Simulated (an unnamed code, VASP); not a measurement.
**Si3Ag: VASP beside the unnamed code**

```xyz
8
Lattice="5.1171 0.0000 0.0000 0.0000 5.1171 0.0000 0.0000 0.0000 5.1171" Properties=species:S:1:pos:R:3 pbc="T T T"
Si    1.2793    0.0000    2.5585
Si    2.5585    3.8378    0.0000
Si    3.8378    0.0000    2.5585
Si    2.5585    1.2793    0.0000
Si    0.0000    2.5585    3.8378
Si    0.0000    2.5585    1.2793
Ag    0.0000    0.0000    0.0000
Ag    2.5585    2.5585    2.5585
```

Change from the starting cell: species swapped into the Cr3Os type (Pm-3n, No. 223).

Alike in both runs: functional PBE; k mesh 8 × 8 × 8; occupations gaussian, width 0.1 eV; no spin polarisation.

The unnamed code relaxed the structure, and its values are those at the end. VASP's run is a single point on that final structure, the one shown.

|  | VASP | unnamed code |
| --- | --- | --- |
| version | VASP 6.6.1 | unnamed code |
| potentials or method | VASP PAW PBE potentials, release 64 (Si, Ag) | scalar-relativistic, plane waves, PAW |
| plane-wave cutoff (eV) | 520 | 420 |
| valence electrons in the cell | 46 | 62 |

|  | VASP | unnamed code | unnamed code less VASP |
| --- | --- | --- | --- |
| gap on the k mesh at the Fermi level (eV) | none | none | - |
| pressure (GPa) | 0.0 | 0.0 | +0.03 |

A gap of «none» marks a metal or a gap that the smearing closes. VASP's potentials hold 46 valence electrons a cell and the unnamed code's 62, so a difference there can come from the potentials and not from the codes.

Run times:

|  | VASP | unnamed code |
| --- | --- | --- |
| wall time | not given | 39 s |
| run on | 1 core | 1 thread |
| processor | virtual AMD Turin | Arm Neoverse V2 |
| launch command | `mpirun -np 1 vasp_std > vasp.out` | `dft run input.yaml --threads 1 --pin off --max-ram 2560MiB --backend cpu --events-out ev --progress --plain --runs-dir out` |

Each time is that of a single run on a shared host, so it is rough. The unnamed code's time covers its whole relaxation, of 4 steps. The unnamed code was a development build.
